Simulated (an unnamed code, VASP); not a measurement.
CdF2: VASP beside the unnamed code

```xyz
3
Lattice="1.9149 1.1056 3.1725 -1.9149 1.1056 3.1725 0.0000 -2.2111 3.1725" Properties=species:S:1:pos:R:3 pbc="T T T"
Cd    0.0000    0.0000    0.0000
F     0.0000    0.0000    7.1418
F     0.0000    0.0000    2.3758
```

Alike in both runs: functional PBE; dispersion D3(BJ); k mesh 6 × 6 × 6; occupations gaussian, width 0.1 eV; no spin polarisation.

The unnamed code relaxed the structure, and its values are those at the end. VASP's run is a single point on that final structure, the one shown.

|  | VASP | unnamed code |
| --- | --- | --- |
| version | VASP 6.6.1 | unnamed code |
| potentials or method | VASP PAW PBE potentials, release 64 (Cd, F) | scalar-relativistic, plane waves, PAW |
| plane-wave cutoff (eV) | 520 | 420 |
| valence electrons in the cell | 26 | 34 |

VASP gave:

| Quantity | Value |
| --- | --- |
| gap on the k mesh at the Fermi level (eV) | 2.98 |
| least direct gap on the mesh (eV) | 3.48 |
| pressure (GPa) | 0.8 |
| rms of the force components (eV/Å) | 0.004 |

Which values does the unnamed code return?

gap on the k mesh at the Fermi level (eV): 3.01; least direct gap on the mesh (eV): 3.51; pressure (GPa): 0.2; rms of the force components (eV/Å): 0.002.

VASP's potentials hold 26 valence electrons a cell and the unnamed code's 34, so a difference there can come from the potentials and not from the codes.

Time and hardware:

|  | VASP | unnamed code |
| --- | --- | --- |
| wall time | not given | 22 s |
| run on | 1 core | 1 thread |
| processor | Intel Xeon 6975P-C (Granite Rapids) | Arm Neoverse V2 |
| launch command | `mpirun -np 1 vasp_std > vasp.out` | `dft run input.yaml --threads 1 --pin off --max-ram 2048MiB --backend cpu --events-out ev --progress --plain --runs-dir out` |

Each run was timed once on a host shared with other jobs, which can slow it. The unnamed code's time covers its whole relaxation, of 16 steps. The unnamed code was a development build. These times show the scale of the cost.
